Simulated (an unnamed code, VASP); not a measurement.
Two plane-wave programs on Li2WO3

The input INCAR:

```
  PREC = Accurate
  ENCUT = 600
  EDIFF = 1E-6
  ISMEAR = 0
  SIGMA = 0.1
  LREAL = F
  LASPH = T
  NELM = 60
  ALGO = Normal
  ISIF = 3
  LWAVE = F
  LCHARG = F
  GGA = PE
  IBRION = 2
  NSW = 90
  EDIFFG = -0.04
```

Contents of KPOINTS:

```
Automatic mesh
0
Gamma
  6 6 6
```

The input POSCAR:

```
Li2WO3
1.0
    4.7610493800      0.0000000000      0.0000000000
   -2.3805246900      4.1231897100      0.0000000000
    0.0000000000      0.0000000000      3.3746038900
Li W O
2 1 3
Direct
    0.3333333300      0.6666666700      0.0000000000
    0.6666666700      0.3333333300      0.0000000000
    0.0000000000      0.0000000000      0.0000000000
    0.5000000000      0.0000000000      0.5000000000
    0.0000000000      0.5000000000      0.5000000000
    0.5000000000      0.5000000000      0.5000000000
```

Input for the unnamed code:

```yaml
crystal:
  lattice:
    - [4.76104938, 0.0, 0.0]
    - [-2.38052469, 4.12318971, 0.0]
    - [0.0, 0.0, 3.37460389]
  atoms:
    - { symbol: Li, position: [0.33333333, 0.66666667, 0.0] }
    - { symbol: Li, position: [0.66666667, 0.33333333, 0.0] }
    - { symbol: W, position: [0.0, 0.0, 0.0] }
    - { symbol: O, position: [0.5, 0.0, 0.5] }
    - { symbol: O, position: [0.0, 0.5, 0.5] }
    - { symbol: O, position: [0.5, 0.5, 0.5] }
basis:
  ecutwfc: 420
kpoints:
  mp_grid: { grid: [6, 6, 6] }
hamiltonian:
  xc: pbe
scf:
  occupations: { method: gaussian, width: 0.1 }
  lower_state_search: "off"
output:
  forces: true
  stress: true
  eigenvalues: true
relax:
  adjacent_minimum: "off"
  f_tol: 0.04
  max_steps: 70
  cell: { stress_tol: 0.4 }
```

Change from the starting cell: species swapped into the NdAl2Pt3 type (P6/mmm, No. 191).

Alike in both runs: task relaxation of cell and atoms; functional PBE; k mesh 6 × 6 × 6; occupations gaussian, width 0.1 eV; no spin polarisation.

|  | VASP | unnamed code |
| --- | --- | --- |
| version | VASP 6.6.1 | unnamed code |
| potentials or method | VASP PAW PBE potentials, release 64 (Li_sv, W_sv, O), cutoff 600 eV | scalar-relativistic, plane waves, PAW |
| valence electrons in the cell | 38 | 38 |

VASP gave:

- gap on the k mesh at the Fermi level, each at its own relaxed structure (eV): none
- relaxed volume (Å³/atom): 8.62
- relaxed cell length with the largest relative difference (Å): 2.594

What did the unnamed code give for the same quantities?

gap on the k mesh at the Fermi level, each at its own relaxed structure (eV): none; relaxed volume (Å³/atom): 8.62; relaxed cell length with the largest relative difference (Å): 2.592.

A gap of «none» marks a metal or a gap that the smearing closes.

Spin-orbit coupling is off throughout. Noted on VASP's run: the cutoff is short for stress, so the pressure is rough; the volume moved by over 15 %.

Time and hardware:

|  | unnamed code | VASP |
| --- | --- | --- |
| wall time | 35 s | not given |
| run on | 1 thread | 1 core |
| processor | Arm Neoverse V2 | Intel Xeon 6975P-C (Granite Rapids) |
| launch command | `dft run input.yaml --threads 1 --pin off --max-ram 2048MiB --backend cpu --events-out ev --progress --plain --runs-dir out` | `mpirun -np 1 vasp_std > vasp.out` |

Each time is that of a single run on a shared host, so it is rough. The unnamed code's time covers its whole relaxation, of 11 steps. The unnamed code was a development build. These times show the scale of the cost.
